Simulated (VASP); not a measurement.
# TeRu (F-43m) in VASP: further runs

The runs below take TeRu through single point, with LDA+U.

Program: VASP 6.6.1. These are calculated values, not measurements. Logs are shortened: lines on timing, memory, paths and dates and some standing lists are left out, and cuts for length are marked.

**1. The cell of the first run**

It takes space group F-43m (No. 216, cubic). The conventional cell has a = 6.228 Å, b = 6.228 Å, c = 6.228 Å, α = 90.00°, β = 90.00°, γ = 90.00°. Within 3.6 Å of Ru (site symmetry -43m) lie 4 Te at 2.70 Å. Te (site symmetry -43m) has 4 Ru at 2.70 Å within 3.6 Å.

**2. Single point, LDA+U, collinear spin**

Input file INCAR:

```
SYSTEM = TeRu
PREC = Accurate
ENCUT = 500
EDIFF = 1E-6
ISMEAR = 0
SIGMA = 0.05
LREAL = .FALSE.
LASPH = .TRUE.
NELM = 200
ALGO = Normal
ISIF = 2
LWAVE = .FALSE.
LCHARG = .FALSE.
ISPIN = 2
MAGMOM = 1.6 -0.11
LORBIT = 11
LMAXMIX = 4
LDAU = .TRUE.
LDAUTYPE = 1
LDAUL = 2 -1
LDAUU = 6 0
LDAUJ = 0.9 0
LDAUPRINT = 1
GGA = CA
NBANDS = 21
GGA_COMPAT = .FALSE.
```

Input file KPOINTS:

```
regular mesh
0
G
  5 5 5
  0 0 0
```

Input file POSCAR:

```
TeRu
1.0
    0.0000000000      3.1139297200      3.1139297200
    3.1139297200      0.0000000000      3.1139297200
    3.1139297200      3.1139297200      0.0000000000
Ru Te
1 1
Direct
    0.0000000000      0.0000000000      0.0000000000
    0.2500000000      0.2500000000      0.2500000000
```

Potentials or basis: VASP PAW LDA potentials, release 64 (Ru_pv, Te).

On the command line:

```
$ cat potpaw_LDA.64/Ru_pv/POTCAR potpaw_LDA.64/Te/POTCAR > POTCAR
$ mpirun -np 1 vasp_std > vasp.out
```

OUTCAR:

```text
SYSTEM = TeRu
   PREC = Accurate
   ENCUT = 500
   EDIFF = 1E-6
   ISMEAR = 0
   LREAL = .FALSE.
   LASPH = .TRUE.
   NELM = 200
   ISIF = 2
   ISPIN = 2
   LORBIT = 11
   GGA = CA

 ion  position               nearest neighbor table
   1  0.000  0.000  0.000-   2 2.70   2 2.70   2 2.70   2 2.70
   2  0.250  0.250  0.250-   1 2.70   1 2.70   1 2.70   1 2.70

  LATTYP: Found a face centered cubic cell.
 ALAT       =     6.2278594400

  Lattice vectors:

 A1 = (   0.0000000000,   3.1139297200,   3.1139297200)
 A2 = (   3.1139297200,   0.0000000000,   3.1139297200)
 A3 = (   3.1139297200,   3.1139297200,   0.0000000000)

Analysis of symmetry for initial positions (statically):
=====================================================================
 Subroutine PRICEL returns:
 Original cell was already a primitive cell.

 Routine SETGRP: Setting up the symmetry group for a
 face centered cubic supercell.

 Subroutine GETGRP returns: Found 24 space group operations
 (whereof 24 operations were pure point group operations)
 out of a pool of 48 trial point group operations.

The static configuration has the point symmetry T_d .

Analysis of symmetry for dynamics (positions and initial velocities):
=====================================================================
 Subroutine PRICEL returns:
 Original cell was already a primitive cell.

 Routine SETGRP: Setting up the symmetry group for a
 face centered cubic supercell.

 Subroutine GETGRP returns: Found 24 space group operations
 (whereof 24 operations were pure point group operations)
 out of a pool of 48 trial point group operations.

The dynamic configuration has the point symmetry T_d .

Analysis of structural, dynamic, and magnetic symmetry:
=====================================================================
 Subroutine PRICEL returns:
 Original cell was already a primitive cell.

 Routine SETGRP: Setting up the symmetry group for a
 face centered cubic supercell.

 Subroutine GETGRP returns: Found 24 space group operations
 (whereof 24 operations were pure point group operations)
 out of a pool of 48 trial point group operations.

The overall configuration has the point symmetry T_d .

 Subroutine INISYM returns: Found 24 space group operations
 (whereof 24 operations are pure point group operations),
 and found     1 'primitive' translations

----------------------------------------------------------------------------------------

                                     Primitive cell

  volume of cell :      60.3888

  direct lattice vectors                    reciprocal lattice vectors
     0.000000000  3.113929720  3.113929720    -0.160568813  0.160568813  0.160568813
     3.113929720  0.000000000  3.113929720     0.160568813 -0.160568813  0.160568813
     3.113929720  3.113929720  0.000000000     0.160568813  0.160568813 -0.160568813

  length of vectors
     4.403761642  4.403761642  4.403761642     0.278113343  0.278113343  0.278113343

  position of ions in fractional coordinates (direct lattice)
     0.000000000  0.000000000  0.000000000
     0.250000000  0.250000000  0.250000000

  ion indices of the primitive-cell ions
   primitive index   ion index
                 1           1
                 2           2

----------------------------------------------------------------------------------------

 KPOINTS: regular mesh

Automatic generation of k-mesh.
 Grid dimensions read from file:
 generate k-points for:    5    5    5
[... 55 lines left out ...]
   ISIF   =      2    stress and relaxation
   ISYM   =      2    0-nonsym 1-usesym 2-fastsym
   POTIM  = 0.5000    time-step for ionic-motion
   TEBEG  =    0.0;   TEEND  =   0.0 temperature during run
   PSTRESS=    0.0 pullay stress
   NELECT =      20.0000    total number of electrons
   NUPDOWN=      -1.0000    fix difference up-down
   EMIN   =  10.00;   EMAX   =-10.00  energy-range for DOS
   EFERMI =   0.00;   METHOD = LEGACY
   ISMEAR =     0;   SIGMA  =   0.05  broadening in eV -4-tet -1-fermi 0-gaus
   EFERMI_NEDOS =   21; number of points for ismear=-14 and -15
   IALGO  =     38    algorithm
   IMIX   =      4    mixing-type and parameters
     AMIX     =   0.40;   BMIX     =  1.00
     AMIX_MAG =   1.60;   BMIX_MAG =  1.00
  volume/ion in A,a.u.               =      30.19       203.76
  Fermi-wavevector in a.u.,A,eV,Ry     =   1.132659  2.140416 17.455152  1.282917
  Thomas-Fermi vector in A             =   2.269361
   LORBIT       =     11    0 simple, 1 ext, 2 COOP (PROOUT), +10 PAW based schemes
 LDA+U is selected, type is set to LDAUTYPE =  1
   angular momentum for each species LDAUL =     2   -1
   U (eV)           for each species LDAUU =   6.0  0.0
   J (eV)           for each species LDAUJ =   0.9  0.0
   GGA     = CA    functional components
   LHFCALC =     F    Hartree Fock is set to
   AEXX    =    0.0000 exact exchange contribution
   IVDW    =     0    specifies the selected vdW correction
   LEPSILON=     F    determine dielectric tensor
   LRPA    =     F    only Hartree local field effects (RPA)
 spin polarized calculation
 Gauss-broadening in eV      SIGMA  =   0.05
  energy-cutoff  :      500.00
  volume of cell :       60.39
 maximum number of plane-waves:      1539
   NGX = 17   NGY = 17   NGZ = 17

atom =   1  type =  1  l = 2

 onsite density matrix

spin component  1

  0.8069  0.0000 -0.0000 -0.0000 -0.0000
  0.0000  0.8069 -0.0000 -0.0000 -0.0000
 -0.0000 -0.0000  0.8157  0.0000 -0.0000
 -0.0000 -0.0000  0.0000  0.8069 -0.0000
 -0.0000 -0.0000 -0.0000 -0.0000  0.8157

spin component  2

  0.1292 -0.0000 -0.0000  0.0000 -0.0000
 -0.0000  0.1292 -0.0000  0.0000 -0.0000
 -0.0000 -0.0000  0.8446 -0.0000 -0.0000
  0.0000  0.0000 -0.0000  0.1292  0.0000
 -0.0000 -0.0000 -0.0000  0.0000  0.8446

 occupancies and eigenvectors

  o =  0.1292  v =  0.0000  0.0000  0.0000  0.0000  0.0000  1.0000  0.0000  0.0000  0.0000  0.0000      0.0000  0.0000  0.0000  0.0000  0.0000  0.0000  0.0000  0.0000  0.0000  0.0000
  o =  0.1292  v =  0.0000  0.0000  0.0000  0.0000  0.0000  0.0000 -0.0497 -0.0000 -0.9988  0.0000      0.0000  0.0000  0.0000  0.0000  0.0000  0.0000  0.0000  0.0000  0.0000  0.0000
  o =  0.1292  v =  0.0000  0.0000  0.0000  0.0000  0.0000  0.0000 -0.9988 -0.0000  0.0497  0.0000      0.0000  0.0000  0.0000  0.0000  0.0000  0.0000  0.0000  0.0000  0.0000  0.0000
  o =  0.8069  v =  1.0000  0.0000  0.0000  0.0000  0.0000  0.0000  0.0000  0.0000  0.0000  0.0000      0.0000  0.0000  0.0000  0.0000  0.0000  0.0000  0.0000  0.0000  0.0000  0.0000
  o =  0.8069  v =  0.0000 -0.8386  0.0000  0.5447  0.0000  0.0000  0.0000  0.0000  0.0000  0.0000      0.0000  0.0000  0.0000  0.0000  0.0000  0.0000  0.0000  0.0000  0.0000  0.0000
  o =  0.8069  v =  0.0000  0.5447 -0.0000  0.8386 -0.0000  0.0000  0.0000  0.0000  0.0000  0.0000      0.0000  0.0000  0.0000  0.0000  0.0000  0.0000  0.0000  0.0000  0.0000  0.0000
  o =  0.8157  v =  0.0000  0.0000  0.9998 -0.0000  0.0203  0.0000  0.0000  0.0000  0.0000  0.0000      0.0000  0.0000  0.0000  0.0000  0.0000  0.0000  0.0000  0.0000  0.0000  0.0000
  o =  0.8157  v =  0.0000  0.0000 -0.0203  0.0000  0.9998  0.0000  0.0000  0.0000  0.0000  0.0000      0.0000  0.0000  0.0000  0.0000  0.0000  0.0000  0.0000  0.0000  0.0000  0.0000
  o =  0.8446  v =  0.0000  0.0000  0.0000  0.0000  0.0000  0.0000  0.0000 -0.9996  0.0000  0.0286      0.0000  0.0000  0.0000  0.0000  0.0000  0.0000  0.0000  0.0000  0.0000  0.0000
  o =  0.8446  v =  0.0000  0.0000  0.0000  0.0000  0.0000  0.0000  0.0000  0.0286  0.0000  0.9996      0.0000  0.0000  0.0000  0.0000  0.0000  0.0000  0.0000  0.0000  0.0000  0.0000

 number of electron      19.9999995 magnetization       1.9999353

 Free energy of the ion-electron system (eV)
  ---------------------------------------------------
  ext. energy  EPLUGINS =         0.00000000
  ---------------------------------------------------
  free energy    TOTEN  =        -7.99921202 eV

  energy without entropy =       -7.99594737  energy(sigma->0) =       -7.99757969

 E-fermi :   4.8965     XC(G=0):  -9.5472

 val. band max:        4.6967626042   @ k =   0.2000   0.0000   0.0000
 cond. band min:       4.8999118334   @ k =   0.4000   0.2000   0.0000
 fundamental gap:      0.2031492292
 Fermi energy:         4.8964779692

 spin component 1

 k-point     1 :       0.0000    0.0000    0.0000
  band No.  band energies     occupation
      1     -37.4051      1.00000
      2     -37.4051      1.00000
      3     -37.4051      1.00000
      4      -6.8396      1.00000
      5       0.1115      1.00000
      6       0.1115      1.00000
[... 229 lines left out ...]
     20      17.5173      0.00000
     21      18.7383      0.00000
 Fermi energy:         4.8964779692

 spin component 2

 k-point     1 :       0.0000    0.0000    0.0000
  band No.  band energies     occupation
      1     -36.0780      1.00000
      2     -36.0780      1.00000
      3     -36.0779      1.00000
      4      -6.8838      1.00000
      5       2.4937      1.00000
      6       2.4938      1.00000
[... 229 lines left out ...]
     20      17.9935      0.00000
     21      19.2015      0.00000

------------------------ aborting loop because EDIFF is reached ----------------------------------------

  FORCE on cell =-STRESS in cart. coord.  units (eV):
  Direction    XX          YY          ZZ          XY          YZ          ZX
  --------------------------------------------------------------------------------------
  -------------------------------------------------------------------------------------
  Total       -1.3205643     -1.3205643     -1.3205643     -0.0000000      0.0000000      0.0000000
  in kB      -35.0359356    -35.0359356    -35.0359356     -0.0000000      0.0000000      0.0000000
  external PRESSURE =     -35.0359356 kB  Pullay stress =       0.0000000 kB

 VOLUME and BASIS-vectors are now :
 -----------------------------------------------------------------------------
  energy-cutoff  :      500.00
  volume of cell :       60.39
      direct lattice vectors                 reciprocal lattice vectors
     0.000000000  3.113929720  3.113929720    -0.160568813  0.160568813  0.160568813
     3.113929720  0.000000000  3.113929720     0.160568813 -0.160568813  0.160568813
     3.113929720  3.113929720  0.000000000     0.160568813  0.160568813 -0.160568813

 POSITION                                       TOTAL-FORCE (eV/Angst)
 -----------------------------------------------------------------------------------
      0.00000      0.00000      0.00000         0.000000      0.000000      0.000000
      1.55696      1.55696      1.55696        -0.000000     -0.000000     -0.000000
 -----------------------------------------------------------------------------------
    total drift:                               -0.000000     -0.000000     -0.000000

  FREE ENERGIE OF THE ION-ELECTRON SYSTEM (eV)
  ---------------------------------------------------
  free  energy   TOTEN  =        -7.9992120190 eV

  energy  without entropy=       -7.9959473669  energy(sigma->0) =       -7.99757969

 total charge

# of ion       s       p       d       tot
------------------------------------------
    1        0.283   6.134   6.083  12.500
    2        1.358   2.001   0.058   3.417
--------------------------------------------------
tot          1.641   8.135   6.142  15.917

 magnetization (x)

# of ion       s       p       d       tot
------------------------------------------
    1        0.026   0.016   1.965   2.007
    2        0.003  -0.223   0.016  -0.204
--------------------------------------------------
tot          0.029  -0.207   1.981   1.802
```

Run time: 51 s. Hardware: 1 thread of Intel Xeon 8481C, shared host; peak memory 0.17 GiB.

What came out:

* Free energy: -7.9992 eV
* Pressure: -3.5 GPa
* Band gap on the k mesh: zero (filled and empty bands overlap)
* Net moment: 2.00 μB per cell
* Site moments: Ru +2.01; Te -0.20 μB
* Valence electrons inside the program's atomic spheres: Ru 12.50; Te 3.42

Levels at points of the mesh, in eV from the Fermi level:
Spin up:
| k point | band 6 | band 7 | band 8 | band 9 | band 10 | band 11 | band 12 | band 13 | band 14 | band 15 |
| --- | --- | --- | --- | --- | --- | --- | --- | --- | --- | --- |
| (0.00, 0.00, 0.00) | -4.78 | -4.78 | -2.38 | -2.38 | 1.93 | 1.93 | 1.93 | 2.07 | 5.92 | 5.92 |
Spin down:
```tsv
k point	band 6	band 7	band 8	band 9	band 10	band 11	band 12	band 13
(0.00, 0.00, 0.00)	-2.40	-2.40	-2.28	-2.28	2.41	4.54	4.54	4.54
```

Eigenvalues of the final occupation matrices:
```tsv
site	spin	trace	eigenvalues
site 1 d	1	4.05	0.81 0.81 0.81 0.82 0.82
site 1 d	2	2.08	0.13 0.13 0.13 0.84 0.84
```

Caveat: the cell stands under tension; spin-orbit coupling is left out, which moves the levels of the heavy elements; the U is typed as a test and isn't derived for this compound.

(Continued in part 2 of 2.)

The gap in the log of VASP goes by the Fermi energy; the results here count the filled bands.